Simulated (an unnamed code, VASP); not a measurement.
## Cu: VASP beside the unnamed code

```
Cu
1.0
     2.48833    0.00000    0.00000
    -1.24416    2.15496    0.00000
     0.00000    0.00000    4.06371
Cu
2
Direct
  0.30131 0.60263 0.21801
  0.69869 0.39737 0.78199
```

Change from the starting cell: mode 5 frozen in at -0.138 Å and mode 6 at -0.130 Å (largest displacements).

Alike in both runs: task single point; functional LDA; k mesh 21 × 21 × 12; occupations gaussian, width 0.15 eV; no spin polarisation.

|  | VASP | unnamed code |
| --- | --- | --- |
| version | VASP 6.6.1 | unnamed code |
| potentials or method | VASP PAW LDA potentials, release 64 (Cu) | scalar-relativistic, plane waves, PAW |
| plane-wave cutoff (eV) | 520 | 520 |
| valence electrons in the cell | 22 | 38 |

```tsv
	VASP	unnamed code	unnamed code less VASP
gap on the k mesh at the Fermi level (eV)	none	none	-
pressure (GPa)	11.5	10.3	-1.12
traceless stress, the component that is largest in VASP (GPa)	-11.04	-10.98	+0.052
rms of the force components (eV/Å)	1.657	1.641	-0.0156
```

The unnamed code warns that its potentials were made for another functional, while VASP's fit it. LDA's correlation is that of Perdew and Zunger in VASP and of Perdew and Wang (1992) in the unnamed code. Atom by atom the forces differ by 0.016 eV/Å (rms over components). A gap of «none» marks a metal or a gap that the smearing closes. VASP's potentials hold 22 valence electrons a cell and the unnamed code's 38, so a difference there can come from the potentials and not from the codes.

Run times:

- unnamed code: 76 s of wall time on 1 thread of an Intel Xeon Platinum 8259CL (Skylake/Cascade Lake), started by `dft run input.yaml --threads 1 --pin off --max-ram 2048MiB --backend cpu --events-out ev --progress --plain --runs-dir out`.

Each run was timed once on a host shared with other jobs, which can slow it. A run may also have computed things that aren't shown. The unnamed code was a development build.
